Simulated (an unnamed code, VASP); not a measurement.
# Ta2SiO3 in VASP and in the unnamed code

```xyz
6
Lattice="2.4313 1.4037 4.8000 -2.4313 1.4037 4.8000 0.0000 -2.8074 4.8000" Properties=species:S:1:pos:R:3 pbc="T T T"
Ta    0.0000    0.0000   10.7448
Ta    0.0000    0.0000    3.6553
Si    0.0000    0.0000    0.0000
O    -1.2157    0.7019    2.4000
O     1.2157    0.7019    2.4000
O     0.0000   -1.4037    2.4000
```

Change from the starting cell: species swapped into the Hf2Al3Ni type (R-3m, No. 166).

Alike in both runs: functional PBE; k mesh 12 × 12 × 12; occupations gaussian, width 0.1 eV; no spin polarisation.

The unnamed code relaxed the structure, and its values are those at the end. VASP's run is a single point on that final structure, the one shown.

```csv
,VASP,unnamed code
version,VASP 6.6.1,unnamed code
potentials or method,"VASP PAW PBE potentials, release 64 (Ta_sv_GW, Si, O)","scalar-relativistic, plane waves, PAW"
plane-wave cutoff (eV),700,420
valence electrons in the cell,48,48
```

|  | VASP | unnamed code | unnamed code less VASP |
| --- | --- | --- | --- |
| gap on the k mesh at the Fermi level (eV) | none | none | - |
| pressure (GPa) | 0.2 | 0.0 | -0.20 |
| rms of the force components (eV/Å) | 0.045 | 0.001 | -0.0444 |

A gap of «none» marks a metal or a gap that the smearing closes. The functional is the same, so the differences come from potentials, cutoffs and numerics.

Neither program's run includes spin-orbit coupling.

Cost of the runs:

- unnamed code: 107 s of wall time on 1 thread of an AMD EPYC 7R43 (Zen 3), started by `dft run input.yaml --threads 1 --pin off --max-ram 2560MiB --backend cpu --events-out ev --progress --plain --runs-dir out`.

Each time is that of a single run on a shared host, so it is rough. The unnamed code's time covers its whole relaxation, of 5 steps. The unnamed code was a development build. These times show the scale of the cost.
